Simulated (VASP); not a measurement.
TePb, 2 atoms in the cell. It takes space group Fm-3m (No. 225, cubic). Conventional cell: a = 6.569 Å, b = 6.569 Å, c = 6.569 Å, α = 90.00°, β = 90.00°, γ = 90.00°. Within 4.3 Å of Pb (site symmetry m-3m) lie 6 Te at 3.28 Å. Te (site symmetry m-3m) has 6 Pb at 3.28 Å within 4.3 Å. 

```yaml
Program: VASP 6.6.1
Task: single point
Functional: PBE
Potentials_or_basis: VASP PAW PBE potentials, release 64 (Pb_d, Te)
Cutoff: 500 eV
k_mesh: 10 × 10 × 10
Occupations: gaussian, width 0.05 eV
Spin: no spin polarisation
Dipole_correction: no
Further_INCAR_settings: ALGO = Normal; EDIFF = 1e-06; NBANDS = 17
```

Potentials or basis: VASP PAW PBE potentials, release 64 (Pb_d, Te).

Launch:

```bash
$ cat potpaw_PBE.64/Pb_d/POTCAR potpaw_PBE.64/Te/POTCAR > POTCAR
$ mpirun -np 1 vasp_std > vasp.out
```

Hardware: 1 thread of Intel Xeon 8481C, with other jobs on the host.

**Question.** Estimate the wall time of this run.

**Answer.** Run time: 42 s on 1 thread of Intel Xeon 8481C (shared host), peak memory 0.23 GiB. Counts: scf iterations 12, k points 47.
